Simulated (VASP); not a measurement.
B3Rh, 4 atoms in the cell. The structure is hexagonal, space group P6/mmm (No. 191). The conventional cell has a = 3.051 Å, b = 3.051 Å, c = 4.345 Å, α = 90.00°, β = 90.00°, γ = 120.00°. B (site symmetry -6m2) has 6 B at 1.76 Å within 2.3 Å. Within 2.3 Å of B (site symmetry 6/mmm) lie 6 B at 1.76 Å and 2 Rh at 2.17 Å. Rh (site symmetry 6/mmm) has 14 B at 2.17 to 2.80 Å within 2.9 Å. The cell was generated, and may not be a known phase.

```yaml
Program: VASP 6.6.1
Task: single point
Functional: PBE
Potentials_or_basis: VASP PAW PBE potentials, release 64 (B, Rh_pv)
Cutoff: 500 eV
k_mesh: 18 × 18 × 10
Occupations: gaussian, width 0.1 eV
Spin: no spin polarisation
Dipole_correction: no
Further_INCAR_settings: ALGO = Normal; EDIFF = 1e-06; NBANDS = 20
```

Potentials or basis: VASP PAW PBE potentials, release 64 (B, Rh_pv).

Command:

```console
$ cat potpaw_PBE.64/B/POTCAR potpaw_PBE.64/Rh_pv/POTCAR > POTCAR
$ mpirun -np 1 vasp_std > vasp.out
```

Hardware: 1 thread of Intel Xeon 8481C (shared host).

Problem. How long does it take, and how much memory?

Solution. Wall time 2.2 min on 1 thread of Intel Xeon 8481C, with other jobs on the host, peak memory 0.25 GiB. Counts: scf iterations 15, k points 222.
